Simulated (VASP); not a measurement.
# MnO2 (P4_2/mnm) in VASP: single point with PBE0

Aim: the single point of MnO2 with PBE0.

Program: VASP 6.6.1. These are calculated values, not measurements. Logs are shortened: lines on timing, memory, paths and dates and some standing lists are left out, and cuts for length are marked.

### 1 The cell of the first run

Symmetry: P4_2/mnm, No. 136, tetragonal system. Conventional cell: a = 4.396 Å, b = 4.396 Å, c = 2.871 Å, α = 90.00°, β = 90.00°, γ = 90.00°. Within 2.5 Å of Mn (site symmetry mmm) lie 6 O at 1.88 to 1.89 Å. Within 2.5 Å of O (site symmetry m2m) lie 3 Mn at 1.88 to 1.89 Å and 1 O at 2.46 Å.

### 2 Single point, PBE0, collinear spin, ferromagnetic start

Contents of POSCAR:

```
MnO2
1.0
    4.3960000000      0.0000000000      0.0000000000
    0.0000000000      4.3960000000      0.0000000000
    0.0000000000      0.0000000000      2.8710000000
Mn O
2 4
Direct
    0.0000000000      0.0000000000      0.0000000000
    0.5000000000      0.5000000000      0.5000000000
    0.3020000000      0.3020000000      0.0000000000
    0.1980000000      0.8020000000      0.5000000000
    0.6980000000      0.6980000000      0.0000000000
    0.8020000000      0.1980000000      0.5000000000
```

Contents of INCAR.step1:

```
PREC     = Accurate       # precision mode
ENCUT    = 520            # plane-wave cutoff, eV
EDIFF    = 1E-5           # SCF threshold, eV
ISMEAR   = -1             # smearing method
SIGMA    = 0.1            # smearing width, eV
LREAL    = False          # projectors in reciprocal space
LASPH    = True           # aspherical terms in the spheres
NELM     = 200            # most SCF steps
ALGO     = Normal         # electronic algorithm
ISIF     = 2              # what is computed and relaxed
LWAVE    = True           # write WAVECAR
LCHARG   = False          # write CHGCAR
ISPIN    = 2              # spin polarisation
MAGMOM   = 4.5 4.5 0 0 0 0 # initial moments
LORBIT   = 11             # projections on sites
LMAXMIX  = 4              # l up to which the mixer works
GGA      = PE             # functional
NBANDS   = 38             # bands
GGA_COMPAT= False        
KPAR     = 4
```

Contents of INCAR.step2:

```
PREC     = Accurate       # precision mode
ENCUT    = 520            # plane-wave cutoff, eV
EDIFF    = 1E-6           # SCF threshold, eV
ISMEAR   = -1             # smearing method
SIGMA    = 0.1            # smearing width, eV
LREAL    = False          # projectors in reciprocal space
LASPH    = True           # aspherical terms in the spheres
NELM     = 200            # most SCF steps
ALGO     = Normal         # electronic algorithm
ISIF     = 2              # what is computed and relaxed
LWAVE    = False          # write WAVECAR
LCHARG   = False          # write CHGCAR
ISPIN    = 2              # spin polarisation
MAGMOM   = 4.5 4.5 0 0 0 0 # initial moments
LORBIT   = 11             # projections on sites
LMAXMIX  = 4              # l up to which the mixer works
GGA      = PE             # functional
LHFCALC  = True           # exact exchange
AEXX     = 0.25           # exact-exchange fraction
PRECFOCK = Normal       
ISTART   = 1            
NBANDS   = 38             # bands
GGA_COMPAT= False        
KPAR     = 4
```

Contents of KPOINTS:

```
Automatic mesh
0
Gamma
  3 3 4
```

Potentials or basis: VASP PAW PBE potentials, release 64 (Mn_pv, O).

Started as:

```
$ cat potpaw_PBE.64/Mn_pv/POTCAR potpaw_PBE.64/O/POTCAR > POTCAR
$ cp INCAR.step1 INCAR
$ mpirun -np 4 vasp_std > vasp.out
$ cp INCAR.step2 INCAR
$ mpirun -np 4 vasp_std > vasp.out
```

OUTCAR:

```text
PREC = Accurate
   ENCUT = 520
   EDIFF = 1E-6
   ISMEAR = -1
   LREAL = False
   LASPH = True
   NELM = 200
   ISIF = 2
   ISPIN = 2
   LORBIT = 11
   GGA = PE
   LHFCALC = True
   AEXX = 0.25
   PRECFOCK = Normal
   ISTART = 1

 ion  position               nearest neighbor table
   1  0.000  0.000  0.000-   3 1.88   5 1.88   4 1.89   6 1.89   4 1.89   6 1.89
   2  0.500  0.500  0.500-   4 1.88   6 1.88   5 1.89   3 1.89   3 1.89   5 1.89
   3  0.302  0.302  0.000-   1 1.88   2 1.89   2 1.89
   4  0.198  0.802  0.500-   2 1.88   1 1.89   1 1.89
   5  0.698  0.698  0.000-   1 1.88   2 1.89   2 1.89
   6  0.802  0.198  0.500-   2 1.88   1 1.89   1 1.89

  LATTYP: Found a simple tetragonal cell.
 ALAT       =     4.3960000000
 C/A-ratio  =     0.6530937216

  Lattice vectors:

 A1 = (   4.3960000000,   0.0000000000,   0.0000000000)
 A2 = (   0.0000000000,   4.3960000000,   0.0000000000)
 A3 = (   0.0000000000,   0.0000000000,   2.8710000000)

Analysis of symmetry for initial positions (statically):
=====================================================================
 Subroutine PRICEL returns:
 Original cell was already a primitive cell.

 Routine SETGRP: Setting up the symmetry group for a
 simple tetragonal supercell.

 Subroutine GETGRP returns: Found 16 space group operations
 (whereof  8 operations were pure point group operations)
 out of a pool of 16 trial point group operations.

The static configuration has the point symmetry D_2h.
 The point group associated with its full space group is D_4h.

Analysis of symmetry for dynamics (positions and initial velocities):
=====================================================================
 Subroutine PRICEL returns:
 Original cell was already a primitive cell.

 Routine SETGRP: Setting up the symmetry group for a
 simple tetragonal supercell.

 Subroutine GETGRP returns: Found 16 space group operations
 (whereof  8 operations were pure point group operations)
 out of a pool of 16 trial point group operations.

The dynamic configuration has the point symmetry D_2h.
 The point group associated with its full space group is D_4h.

Analysis of structural, dynamic, and magnetic symmetry:
=====================================================================
 Subroutine PRICEL returns:
 Original cell was already a primitive cell.

 Routine SETGRP: Setting up the symmetry group for a
 simple tetragonal supercell.

 Subroutine GETGRP returns: Found 16 space group operations
 (whereof  8 operations were pure point group operations)
 out of a pool of 16 trial point group operations.

The overall configuration has the point symmetry D_2h.
 The point group associated with its full space group is D_4h.

 Subroutine INISYM returns: Found 16 space group operations
 (whereof  8 operations are pure point group operations),
 and found     1 'primitive' translations

----------------------------------------------------------------------------------------

                                     Primitive cell

  volume of cell :      55.4815

  direct lattice vectors                    reciprocal lattice vectors
     4.396000000  0.000000000  0.000000000     0.227479527  0.000000000  0.000000000
     0.000000000  4.396000000  0.000000000     0.000000000  0.227479527  0.000000000
     0.000000000  0.000000000  2.871000000     0.000000000  0.000000000  0.348310693

  length of vectors
     4.396000000  4.396000000  2.871000000     0.227479527  0.227479527  0.348310693

  position of ions in fractional coordinates (direct lattice)
     0.000000000  0.000000000  0.000000000
     0.500000000  0.500000000  0.500000000
     0.302000000  0.302000000  0.000000000
     0.198000000  0.802000000  0.500000000
     0.698000000  0.698000000  0.000000000
     0.802000000  0.198000000  0.500000000

  ion indices of the primitive-cell ions
[... 44 lines left out ...]
  0.333333  0.333333  0.500000      4.000000
   k-points           NKPTS =      9   k-points in BZ     NKDIM =     36   number of bands    NBANDS=     38
   number of dos      NEDOS =    301   number of ions     NIONS =      6
   total plane-waves  NPLWV =  31104
   dimension x,y,z NGX =    36 NGY =   36 NGZ =   24
   dimension x,y,z NGXF=    72 NGYF=   72 NGZF=   48
   ions per type =               2   4
   NGX,Y,Z   is equivalent  to a cutoff of  13.61, 13.61, 13.90 a.u.
   NGXF,Y,Z  is equivalent  to a cutoff of  27.23, 27.23, 27.79 a.u.
 SYSTEM =  unknown system
   PREC   = accura    normal or accurate (medium, high low for compatibility)
   ISTART =      1    job   : 0-new  1-cont  2-samecut
   ICHARG =      0    charge: 1-file 2-atom 10-const
   ISPIN  =      2    spin polarized calculation?
   LNONCOLLINEAR =      F non collinear calculations
   LSORBIT =      F    spin-orbit coupling
   LASPH  =      T    aspherical Exc in radial PAW
   ENCUT  =  520.0 eV  38.22 Ry    6.18 a.u.   8.17  8.17  5.34*2*pi/ulx,y,z
   NELM   =    200;   NELMIN=  2; NELMDL=  0     # of ELM steps
   EDIFF  = 0.1E-05   stopping-criterion for ELM
   LREAL  =      F    real-space projection
   EDIFFG = 0.1E-04   stopping-criterion for IOM
   NSW    =      0    number of steps for IOM
   IBRION =     -1    ionic relax: 0-MD 1-quasi-New 2-CG
   NFREE  =      0    steps in history (QN), initial steepest desc. (CG)
   ISIF   =      2    stress and relaxation
   ISYM   =      3    0-nonsym 1-usesym 2-fastsym
   POTIM  = 0.5000    time-step for ionic-motion
   TEBEG  =    0.0;   TEEND  =   0.0 temperature during run
   PSTRESS=    0.0 pullay stress
   NELECT =      50.0000    total number of electrons
   NUPDOWN=      -1.0000    fix difference up-down
   EMIN   =  10.00;   EMAX   =-10.00  energy-range for DOS
   EFERMI =   0.00;   METHOD = LEGACY
   ISMEAR =    -1;   SIGMA  =   0.10  broadening in eV -4-tet -1-fermi 0-gaus
   EFERMI_NEDOS =   21; number of points for ismear=-14 and -15
   IALGO  =     38    algorithm
   IMIX   =      1    mixing-type and parameters
     AMIX     =   0.40;   BMIX     =  1.00
     AMIX_MAG =   1.60;   BMIX_MAG =  1.00
  volume/ion in A,a.u.               =       9.25        62.40
  Fermi-wavevector in a.u.,A,eV,Ry     =   1.581304  2.988231 34.021663  2.500522
  Thomas-Fermi vector in A             =   2.681400
   LORBIT       =     11    0 simple, 1 ext, 2 COOP (PROOUT), +10 PAW based schemes
   GGA     = PE    functional components
   LHFCALC =     T    Hartree Fock is set to
   PRECFOCK=normal    Normal, Fast or Accurate (Low or Medium for compatibility)
   ENCUT4O =  -1.0   cutoff for four orbital integrals eV
   NKREDX  =     1    reduce k-point grid by
   NKREDY  =     1    reduce k-point grid by
   NKREDZ  =     1    reduce k-point grid by
   AEXX    =    0.2500 exact exchange contribution
   HFSCREEN=    0.0000 screening length (either q_TF or 0.3 A-1)
   HFSCREENC=   0.0000 screening length for correlation (either q_TF or 0.3 A-1)
   ENCUTFOCK=  -1.0 apply spherical cutoff to Coloumb kernel
   IVDW    =     0    specifies the selected vdW correction
   LEPSILON=     F    determine dielectric tensor
   LRPA    =     F    only Hartree local field effects (RPA)
 spin polarized calculation
  energy-cutoff  :      520.00
  volume of cell :       55.48
 maximum number of plane-waves:      1514
 NGX is ok and might be reduce to    36

 number of electron      49.9999990 magnetization       5.9997571

 Free energy of the ion-electron system (eV)
  ---------------------------------------------------
  ext. energy  EPLUGINS =         0.00000000
  ---------------------------------------------------
  free energy    TOTEN  =       -68.20479881 eV

  energy without entropy =      -68.20477881  energy(sigma->0) =      -68.20478881

 E-fermi :   4.5738     XC(G=0):  -9.4494

 val. band max:        3.7883597790   @ k =   0.0000   0.0000   0.0000
 cond. band min:       5.3565596423   @ k =   0.0000   0.0000   0.0000
 fundamental gap:      1.5681998633
 Fermi energy:         4.5737844874

 spin component 1

 k-point     1 :       0.0000    0.0000    0.0000
  band No.  band energies     occupation
      1     -51.2997      1.00000
      2     -51.2936      1.00000
      3     -51.2635      1.00000
      4     -51.2635      1.00000
      5     -51.2296      1.00000
      6     -51.2296      1.00000
[... 349 lines left out ...]
     36      20.6447      0.00000
     37      22.0079      0.00000
 Fermi energy:         4.5737844874

 spin component 2

 k-point     1 :       0.0000    0.0000    0.0000
  band No.  band energies     occupation
      1     -46.8014      1.00000
      2     -46.7857      1.00000
      3     -46.7621      1.00000
      4     -46.7620      1.00000
      5     -46.7220      1.00000
      6     -46.7220      1.00000
[... 349 lines left out ...]
     36      21.2647      0.00000
     37      22.3217      0.00000
 [bands above 37 left out]

------------------------ aborting loop because EDIFF is reached ----------------------------------------

  FORCE on cell =-STRESS in cart. coord.  units (eV):
  Direction    XX          YY          ZZ          XY          YZ          ZX
  --------------------------------------------------------------------------------------
  -------------------------------------------------------------------------------------
  Total       -0.9033352     -0.9033352     -1.5086586     -0.0000000      0.0000000      0.0000000
  in kB      -26.0862095    -26.0862095    -43.5665334     -0.0000000      0.0000000      0.0000000
  external PRESSURE =     -31.9129841 kB  Pullay stress =       0.0000000 kB

 VOLUME and BASIS-vectors are now :
 -----------------------------------------------------------------------------
  energy-cutoff  :      520.00
  volume of cell :       55.48
      direct lattice vectors                 reciprocal lattice vectors
     4.396000000  0.000000000  0.000000000     0.227479527  0.000000000  0.000000000
     0.000000000  4.396000000  0.000000000     0.000000000  0.227479527  0.000000000
     0.000000000  0.000000000  2.871000000     0.000000000  0.000000000  0.348310693

 POSITION                                       TOTAL-FORCE (eV/Angst)
 -----------------------------------------------------------------------------------
      0.00000      0.00000      0.00000         0.000000      0.000000      0.000000
      2.19800      2.19800      1.43550         0.000000      0.000000      0.000000
      1.32759      1.32759      0.00000         0.453869      0.453869      0.000000
      0.87041      3.52559      1.43550        -0.453869      0.453869      0.000000
      3.06841      3.06841      0.00000        -0.453869     -0.453869     -0.000000
      3.52559      0.87041      1.43550         0.453869     -0.453869     -0.000000
 -----------------------------------------------------------------------------------
    total drift:                                0.000000      0.000000      0.000000

  FREE ENERGIE OF THE ION-ELECTRON SYSTEM (eV)
  ---------------------------------------------------
  free  energy   TOTEN  =       -68.2047988129 eV

  energy  without entropy=      -68.2047788147  energy(sigma->0) =      -68.20478881

 total charge

# of ion       s       p       d       tot
------------------------------------------
    1        0.376   6.494   4.756  11.625
    2        0.376   6.494   4.756  11.625
    3        1.569   3.515   0.000   5.084
    4        1.569   3.515   0.000   5.084
    5        1.569   3.515   0.000   5.084
    6        1.569   3.515   0.000   5.084
--------------------------------------------------
tot          7.028  27.046   9.511  43.585

 magnetization (x)

# of ion       s       p       d       tot
------------------------------------------
    1        0.021   0.032   2.891   2.943
    2        0.021   0.032   2.891   2.943
    3       -0.002   0.000   0.000  -0.002
    4       -0.002   0.000   0.000  -0.002
    5       -0.002   0.000   0.000  -0.002
    6       -0.002   0.000   0.000  -0.002
--------------------------------------------------
tot          0.033   0.065   5.781   5.879
```

Wall time 37 min (4 MPI ranks of Intel Xeon Platinum 8259CL at 2.50GHz (Skylake/Cascade Lake), shared host); peak memory 0.24 GiB.

What came out:

```
Free energy                                           : -68.2048 eV
Pressure                                              : -3.2 GPa
Largest force                                         : 0.642 eV/Å
Band gap on the k mesh                                : 1.57 eV
Net moment                                            : 6.00 μB per cell
Site moments                                          : Mn +2.94; O -0.00 μB
Valence electrons inside the program's atomic spheres : Mn 11.62; O 5.08
```

Forces in eV/Å, atoms in the order of the input:
```
Mn   0.000  0.000  0.000
Mn   0.000  0.000  0.000
O    0.454  0.454  0.000
O   -0.454  0.454  0.000
O   -0.454 -0.454  0.000
O    0.454 -0.454  0.000
```

Stress tensor (GPa, compression positive):
```
-2.61  0.00  0.00
 0.00 -2.61  0.00
 0.00  0.00 -4.36
```

Caveat: the k points lie up to 0.55 Å⁻¹ apart; the PAW data sets were made with another functional, which shifts forces and pressure a little; the run started ferromagnetic, and an antiferromagnetic order may lie lower in energy.
